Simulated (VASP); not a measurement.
# TiTl2I6O18 (R-3) in VASP: electric field gradients with PBE

Aim: the electric field gradients of TiTl2I6O18 with PBE.

Program: VASP 6.6.1. These are calculated values, not measurements. Logs are shortened: lines on timing, memory, paths and dates and some standing lists are left out, and cuts for length are marked.

## 1. The cell of the first run

It takes space group R-3 (No. 148, trigonal). Conventional cell: a = 11.262 Å, b = 11.262 Å, c = 11.241 Å, α = 90.00°, β = 90.00°, γ = 120.00°. Within 2.6 Å of Ti (site symmetry -3) lie 6 O at 1.93 Å. Within 3.9 Å of Tl (site symmetry 3) lie 12 O at 2.90 to 3.56 Å and 1 Ti at 3.72 Å and 1 Tl at 3.80 Å and 3 I at 3.85 Å. I (site symmetry 1) has 4 O at 1.80 to 2.46 Å within 2.5 Å. Within 2.5 Å of O (site symmetry 1) lie 1 I at 1.87 Å and 1 Ti at 1.93 Å. Within 2.4 Å of O (site symmetry 1) lie 1 I at 1.82 Å. Within 2.5 Å of O (site symmetry 1) lie 2 I at 1.80 to 2.46 Å.

## 2. Electric field gradients, PBE (15.24 Å³/atom)

INCAR reads:

```
  PREC = Accurate
  ENCUT = 520
  EDIFF = 1E-8
  ISMEAR = -1
  SIGMA = 0.02
  LREAL = Auto
  LASPH = T
  NELM = 100
  ALGO = Normal
  ISIF = 2
  LWAVE = F
  LCHARG = F
  GGA = PE
  LEFG = T
  NBANDS = 113
```

KPOINTS reads:

```
regular mesh
0
Gamma
  3 3 3
```

POSCAR reads:

```
TiTl2I6O18
1.0
    5.6312006778      3.2511752272      3.7470968601
   -5.6312006778      3.2511752272      3.7470968601
    0.0000000000     -6.5023504544      3.7470968600
Ti Tl I O
1 2 6 18
Direct
    0.5000000000      0.5000000000      0.5000000000
    0.8310449067      0.8310449067      0.8310449067
    0.1689550933      0.1689550933      0.1689550933
    0.7049203096      0.1239830861      0.3398162741
    0.3398162741      0.7049203096      0.1239830861
    0.1239830861      0.3398162741      0.7049203096
    0.2950796904      0.8760169139      0.6601837259
    0.6601837259      0.2950796904      0.8760169139
    0.8760169139      0.6601837259      0.2950796904
    0.5482517356      0.2982120806      0.3357741849
    0.3357741849      0.5482517356      0.2982120806
    0.2982120806      0.3357741849      0.5482517356
    0.4517482644      0.7017879194      0.6642258151
    0.6642258151      0.4517482644      0.7017879194
    0.7017879194      0.6642258151      0.4517482644
    0.9077192196      0.2916213863      0.3928879518
    0.3928879518      0.9077192196      0.2916213863
    0.2916213863      0.3928879518      0.9077192196
    0.0922807804      0.7083786137      0.6071120482
    0.6071120482      0.0922807804      0.7083786137
    0.7083786137      0.6071120482      0.0922807804
    0.6859769116      0.0798355174      0.0962098378
    0.0962098378      0.6859769116      0.0798355174
    0.0798355174      0.0962098378      0.6859769116
    0.3140230884      0.9201644826      0.9037901622
    0.9037901622      0.3140230884      0.9201644826
    0.9201644826      0.9037901622      0.3140230884
```

Potentials or basis: VASP PAW PBE potentials, release 64 (Ti_sv, Tl_d, I, O).

Run with:

```console
> cat potpaw_PBE.64/Ti_sv/POTCAR potpaw_PBE.64/Tl_d/POTCAR potpaw_PBE.64/I/POTCAR potpaw_PBE.64/O/POTCAR > POTCAR
> mpirun -np 1 vasp_std > vasp.out
```

OUTCAR:

```text
PREC = Accurate
   ENCUT = 520
   EDIFF = 1E-8
   ISMEAR = -1
   LREAL = Auto
   LASPH = T
   NELM = 100
   ISIF = 2
   GGA = PE

 ion  position               nearest neighbor table
   1  0.500  0.500  0.500-  11 1.93  14 1.93  13 1.93  10 1.93  12 1.93  15 1.93
   2  0.831  0.831  0.831-  20 2.90  19 2.90  21 2.90  15 2.95  13 2.95  14 2.95  22 2.96  23 2.96
                            24 2.96   3 3.80   9 3.85   8 3.85   7 3.85
   3  0.169  0.169  0.169-  17 2.90  16 2.90  18 2.90  12 2.95  10 2.95  11 2.95  25 2.96  26 2.96
                            27 2.96   2 3.80   6 3.85   5 3.85   4 3.85
   4  0.705  0.124  0.340-  22 1.80  16 1.82  10 1.87  27 2.46  17 2.63   3 3.85
   5  0.340  0.705  0.124-  23 1.80  17 1.82  11 1.87  25 2.46  18 2.63   3 3.85
   6  0.124  0.340  0.705-  24 1.80  18 1.82  12 1.87  26 2.46  16 2.63   3 3.85
   7  0.295  0.876  0.660-  25 1.80  19 1.82  13 1.87  24 2.46  20 2.63   2 3.85
   8  0.660  0.295  0.876-  26 1.80  20 1.82  14 1.87  22 2.46  21 2.63   2 3.85
   9  0.876  0.660  0.295-  27 1.80  21 1.82  15 1.87  23 2.46  19 2.63   2 3.85
  10  0.548  0.298  0.336-   4 1.87   1 1.93   3 2.95
  11  0.336  0.548  0.298-   5 1.87   1 1.93   3 2.95
  12  0.298  0.336  0.548-   6 1.87   1 1.93   3 2.95
  13  0.452  0.702  0.664-   7 1.87   1 1.93   2 2.95
  14  0.664  0.452  0.702-   8 1.87   1 1.93   2 2.95
  15  0.702  0.664  0.452-   9 1.87   1 1.93   2 2.95
[... 10 lines left out ...]
  26  0.904  0.314  0.920-   8 1.80   6 2.46   3 2.96
  27  0.920  0.904  0.314-   9 1.80   4 2.46   3 2.96

  LATTYP: Found a trigonal (rhomboedric) cell.
 ALAT       =     7.5047515822
 COS(alpha) =    -0.1260543756

  Lattice vectors:

 A1 = (   5.6312006778,   3.2511752272,   3.7470968601)
 A2 = (  -5.6312006778,   3.2511752272,   3.7470968601)
 A3 = (   0.0000000000,  -6.5023504544,   3.7470968600)

Analysis of symmetry for initial positions (statically):
=====================================================================
 Subroutine PRICEL returns:
 Original cell was already a primitive cell.

 Routine SETGRP: Setting up the symmetry group for a
 trigonal (rhombohedral) supercell.

 Subroutine GETGRP returns: Found  6 space group operations
 (whereof  6 operations were pure point group operations)
 out of a pool of 12 trial point group operations.

The static configuration has the point symmetry S_6 .

Analysis of symmetry for dynamics (positions and initial velocities):
=====================================================================
 Subroutine PRICEL returns:
 Original cell was already a primitive cell.

 Routine SETGRP: Setting up the symmetry group for a
 trigonal (rhombohedral) supercell.

 Subroutine GETGRP returns: Found  6 space group operations
 (whereof  6 operations were pure point group operations)
 out of a pool of 12 trial point group operations.

The dynamic configuration has the point symmetry S_6 .

 Subroutine INISYM returns: Found  6 space group operations
 (whereof  6 operations are pure point group operations),
 and found     1 'primitive' translations

----------------------------------------------------------------------------------------

                                     Primitive cell

  volume of cell :     411.6115

  direct lattice vectors                    reciprocal lattice vectors
     5.631200678  3.251175227  3.747096860     0.088791011  0.051263514  0.088957757
    -5.631200678  3.251175227  3.747096860    -0.088791011  0.051263514  0.088957757
     0.000000000 -6.502350454  3.747096860     0.000000000 -0.102527028  0.088957757

  length of vectors
     7.504751582  7.504751582  7.504751582     0.135739729  0.135739729  0.135739729

  position of ions in fractional coordinates (direct lattice)
     0.500000000  0.500000000  0.500000000
     0.831044907  0.831044907  0.831044907
     0.168955093  0.168955093  0.168955093
     0.704920310  0.123983086  0.339816274
     0.339816274  0.704920310  0.123983086
     0.123983086  0.339816274  0.704920310
[... 19 lines left out ...]
     0.903790162  0.314023088  0.920164483
     0.920164483  0.903790162  0.314023088

  ion indices of the primitive-cell ions
   primitive index   ion index
                 1           1
                 2           2
                 3           3
[... 86 lines left out ...]
   TEBEG  =    0.0;   TEEND  =   0.0 temperature during run
   PSTRESS=    0.0 pullay stress
   NELECT =     188.0000    total number of electrons
   NUPDOWN=      -1.0000    fix difference up-down
   EMIN   =  10.00;   EMAX   =-10.00  energy-range for DOS
   EFERMI =   0.00;   METHOD = LEGACY
   ISMEAR =    -1;   SIGMA  =   0.02  broadening in eV -4-tet -1-fermi 0-gaus
   EFERMI_NEDOS =   21; number of points for ismear=-14 and -15
   IALGO  =     38    algorithm
   IMIX   =      4    mixing-type and parameters
     AMIX     =   0.40;   BMIX     =  1.00
     AMIX_MAG =   1.60;   BMIX_MAG =  1.00
  volume/ion in A,a.u.               =      15.24       102.88
  Fermi-wavevector in a.u.,A,eV,Ry     =   1.260758  2.382486 21.626593  1.589510
  Thomas-Fermi vector in A             =   2.394251
   LORBIT       =      0    0 simple, 1 ext, 2 COOP (PROOUT), +10 PAW based schemes
   GGA     = PE    functional components
   LHFCALC =     F    Hartree Fock is set to
   AEXX    =    0.0000 exact exchange contribution
   IVDW    =     0    specifies the selected vdW correction
   LEPSILON=     F    determine dielectric tensor
   LRPA    =     F    only Hartree local field effects (RPA)
 non-spin polarized calculation
  energy-cutoff  :      520.00
  volume of cell :      411.61
 maximum number of plane-waves:     11120
   NGX = 27   NGY = 27   NGZ = 27

 number of electron     188.0000005 magnetization

 Free energy of the ion-electron system (eV)
  ---------------------------------------------------
  ext. energy  EPLUGINS =         0.00000000
  ---------------------------------------------------
  free energy    TOTEN  =      -129.17001249 eV

  energy without entropy =     -129.17001249  energy(sigma->0) =     -129.17001249

 E-fermi :   4.4106     XC(G=0):  -9.9032

 val. band max:        3.8580630107   @ k =   0.3333   0.3333   0.3333
 cond. band min:       6.5147130553   @ k =  -0.3333   0.3333   0.0000
 fundamental gap:      2.6566500446
 Fermi energy:         4.4105606329

 k-point     1 :       0.0000    0.0000    0.0000
  band No.  band energies     occupation
      1     -53.0062      2.00000
      2     -29.3227      2.00000
      3     -29.2675      2.00000
      4     -29.2675      2.00000
      5     -16.8643      2.00000
      6     -16.4168      2.00000
[... 643 lines left out ...]
    105       8.5049      0.00000
    106       8.5441      0.00000
 [bands above 106 left out]

------------------------ aborting loop because EDIFF is reached ----------------------------------------

  FORCE on cell =-STRESS in cart. coord.  units (eV):
  Direction    XX          YY          ZZ          XY          YZ          ZX
  --------------------------------------------------------------------------------------
  -------------------------------------------------------------------------------------
  Total       18.9104566     18.9104566     19.4749223      0.0000018      0.0000000      0.0000000
  in kB       73.6080048     73.6080048     75.8051592      0.0000071      0.0000000      0.0000000
  external PRESSURE =      74.3403896 kB  Pullay stress =       0.0000000 kB

 VOLUME and BASIS-vectors are now :
 -----------------------------------------------------------------------------
  energy-cutoff  :      520.00
  volume of cell :      411.61
      direct lattice vectors                 reciprocal lattice vectors
     5.631200678  3.251175227  3.747096860     0.088791011  0.051263514  0.088957757
    -5.631200678  3.251175227  3.747096860    -0.088791011  0.051263514  0.088957757
     0.000000000 -6.502350454  3.747096860     0.000000000 -0.102527028  0.088957757

 POSITION                                       TOTAL-FORCE (eV/Angst)
 -----------------------------------------------------------------------------------
      0.00000      0.00000      5.62065         0.000000     -0.000000     -0.000000
      0.00000      0.00000      9.34202         0.000000     -0.000000      0.046350
      0.00000      0.00000      1.89927         0.000000     -0.000000     -0.046350
      3.27137      0.48531      4.37931         0.407818     -1.010407     -0.175097
     -2.05597      2.59044      4.37931         0.671129      0.858384     -0.175097
     -1.21540     -3.07575      4.37931        -1.078947      0.152023     -0.175097
[... 19 lines left out ...]
      3.32110     -2.02391      8.01121         0.491204      0.192425      0.458223
      0.09221      3.88811      8.01121        -0.412247      0.329183      0.458223
 -----------------------------------------------------------------------------------
    total drift:                               -0.000000      0.000000      0.000000

  FREE ENERGIE OF THE ION-ELECTRON SYSTEM (eV)
  ---------------------------------------------------
  free  energy   TOTEN  =      -129.1700124881 eV

  energy  without entropy=     -129.1700124881  energy(sigma->0) =     -129.17001249

 Electric field gradients (V/A^2)
---------------------------------------------------------------------
 ion       V_xx      V_yy      V_zz      V_xy      V_xz      V_yz
---------------------------------------------------------------------
   1       4.856     4.856    -9.712    -0.000    -0.000    -0.000
   2     -11.036   -11.036    22.072     0.000     0.000    -0.000
   3     -11.036   -11.036    22.072     0.000     0.000    -0.000
   4     259.886  -424.415   164.529   256.454    53.540   -91.989
   5     -31.245  -133.284   164.529  -424.538    52.895    92.361
   6    -475.435   310.906   164.529   168.085  -106.435    -0.372
[... 19 lines left out ...]
  26      27.813   -29.352     1.539    65.475    98.305    42.791
  27      41.643   -43.182     1.539   -57.491   -86.211    63.739
---------------------------------------------------------------------

 Electric field gradients after diagonalization (V/A^2)
 (convention: |V_zz| > |V_xx| > |V_yy|)
----------------------------------------------------------------------
 ion       V_xx      V_yy      V_zz     asymmetry (V_yy - V_xx)/ V_zz
----------------------------------------------------------------------
   1       4.856     4.856    -9.712       0.000
   2     -11.036   -11.036    22.072       0.000
   3     -11.036   -11.036    22.072       0.000
   4     348.088   177.513  -525.601       0.325
   5     348.088   177.513  -525.601       0.325
   6     348.088   177.513  -525.601       0.325
[... 19 lines left out ...]
  26     -88.541   -59.272   147.813       0.198
  27     -88.541   -59.272   147.813       0.198
----------------------------------------------------------------------

           NMR quadrupolar parameters

 Cq : quadrupolar parameter    Cq=e*Q*V_zz/h
 eta: asymmetry parameters     (V_yy - V_xx)/ V_zz
 Q  : nuclear electric quadrupole moment in mb (millibarn)
----------------------------------------------------------------------
 ion       Cq(MHz)       eta       Q (mb)
----------------------------------------------------------------------
   1      -0.023       0.000       1.000
   2       0.053       0.000       1.000
   3       0.053       0.000       1.000
   4      -1.271       0.325       1.000
   5      -1.271       0.325       1.000
   6      -1.271       0.325       1.000
[... 19 lines left out ...]
  26       0.357       0.198       1.000
  27       0.357       0.198       1.000
----------------------------------------------------------------------
```

Run time: 16 min. Hardware: 1 thread of Intel Xeon (Emerald Rapids), shared host; peak memory 0.53 GiB.

Results:

| Quantity | Value |
| --- | --- |
| Free energy | -129.1700 eV |
| Pressure | 7.4 GPa |
| Largest force | 1.104 eV/Å |
| Band gap on the k mesh | 2.66 eV (least direct gap 2.72 eV) |
| Largest electric field gradient by atom | Ti -9.7; Tl +22.1; I -525.6; O +118.6, +129.4, +147.8 (each value once) V/Å² |

Forces in eV/Å, atoms in the order of the input:
```
Ti   0.000  0.000  0.000
Tl   0.000  0.000  0.046
Tl   0.000  0.000 -0.046
I    0.408 -1.010 -0.175
I    0.671  0.858 -0.175
I   -1.079  0.152 -0.175
I   -0.408  1.010  0.175
I   -0.671 -0.858  0.175
I    1.079 -0.152  0.175
O   -0.155  0.208 -0.212
O   -0.103 -0.238 -0.212
O    0.258  0.030 -0.212
O    0.155 -0.208  0.212
O    0.103  0.238  0.212
O   -0.258 -0.030  0.212
O    0.034  0.370  0.586
O   -0.338 -0.155  0.586
O    0.304 -0.215  0.586
O   -0.034 -0.370 -0.586
O    0.338  0.155 -0.586
O   -0.304  0.215 -0.586
O    0.079  0.522 -0.458
O   -0.491 -0.192 -0.458
O    0.412 -0.329 -0.458
O   -0.079 -0.522  0.458
O    0.491  0.192  0.458
O   -0.412  0.329  0.458
```

Electric field gradients, principal values (V/Å²):
```
atom    least   middle  greatest (by size)
1 Ti    4.856    4.856              -9.712
2 Tl  -11.036  -11.036              22.072
3 Tl  -11.036  -11.036              22.072
 4 I  177.513  348.088            -525.601
 5 I  177.513  348.088            -525.601
 6 I  177.513  348.088            -525.601
 7 I  177.513  348.088            -525.601
 8 I  177.513  348.088            -525.601
 9 I  177.513  348.088            -525.601
10 O  -53.720  -64.861             118.581
11 O  -53.720  -64.861             118.581
12 O  -53.720  -64.861             118.581
13 O  -53.720  -64.861             118.581
14 O  -53.720  -64.861             118.581
15 O  -53.720  -64.861             118.581
16 O  -55.230  -74.135             129.366
17 O  -55.230  -74.135             129.366
18 O  -55.230  -74.135             129.366
19 O  -55.230  -74.135             129.366
20 O  -55.230  -74.135             129.366
21 O  -55.230  -74.135             129.366
22 O  -59.272  -88.541             147.813
23 O  -59.272  -88.541             147.813
24 O  -59.272  -88.541             147.813
25 O  -59.272  -88.541             147.813
26 O  -59.272  -88.541             147.813
27 O  -59.272  -88.541             147.813
```

Caveat: the cell stands under pressure; without QUAD_EFG the Cq values of the log hold for a quadrupole moment of 1 mb, not for the nuclei; spin-orbit coupling is left out, which moves the levels of the heavy elements; forces of over 1 eV/Å act on the atoms, so gaps and moduli don't describe the material at rest.
